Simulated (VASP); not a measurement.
Wanted: the native input for a VASP 6.6.1 run.

```
Task                   : relaxation of cell and atoms
Functional             : PBE
Potentials or basis    : VASP PAW PBE potentials, release 64 (Co, Al)
Cutoff                 : 600 eV
k mesh                 : 15 × 15 × 15
Occupations            : fermi-dirac, width 0.08 eV
Spin                   : no spin polarisation
Target pressure        : 50 GPa
Dipole correction      : no
Further INCAR settings : ALGO = Normal; EDIFF = 1e-06; IBRION = 2; EDIFFG = -0.005; NSW = 60; ISIF = 3
```

The structure of AlCo (CsCl type) lies in POSCAR:

```
AlCo
1.0
    2.7370525765      0.0000000000      0.0000000000
    0.0000000000      2.7370525765      0.0000000000
    0.0000000000      0.0000000000      2.7370525765
Co Al
1 1
Direct
    0.0000000000      0.0000000000      0.0000000000
    0.5000000000      0.5000000000      0.5000000000
```

These files were run (other wordings do the same):

INCAR

```
  ALGO = Normal
  EDIFF = 1E-6
  EDIFFG = -0.005
  ENCUT = 600
  GGA = PE
  IBRION = 2
  ISIF = 3
  ISMEAR = -1
  LASPH = T
  LCHARG = F
  LREAL = F
  LWAVE = F
  NELM = 60
  NSW = 60
  PREC = Accurate
  PSTRESS = 500.0
  SIGMA = 0.08
```

KPOINTS

```
k-points
0
Gamma
  15 15 15
```

Potentials or basis: VASP PAW PBE potentials, release 64 (Co, Al).

Run with:

```sh
$ cat potpaw_PBE.64/Co/POTCAR potpaw_PBE.64/Al/POTCAR > POTCAR
$ mpirun -np 1 vasp_std > vasp.out
```

It gave:

```yaml
Relaxed_volume: 9.61 Å³/atom
Relaxed_cell: a = 2.679 Å, b = 2.679 Å, c = 2.679 Å, α = 90.00°, β = 90.00°, γ = 90.00°
Space_group_after_relaxing_to_0.1_Å: Pm-3m (No. 221)
Energy_change_on_relaxing_the_run_minimises_the_enthalpy: +154.4 meV/atom
Ionic_steps: 7
Pressure_after_relaxing: 50.0 GPa
Band_gap_on_the_k_mesh: zero (bands 6 and 7 overlap by 2.17 eV)
```

Caveat: the cell is relaxed towards a set pressure, so the run minimises the enthalpy, not the energy; the run has no spin polarisation.

It took 86 s on 1 thread of AMD EPYC 9R14 (Zen 4), on a shared host, peak memory 0.14 GiB.
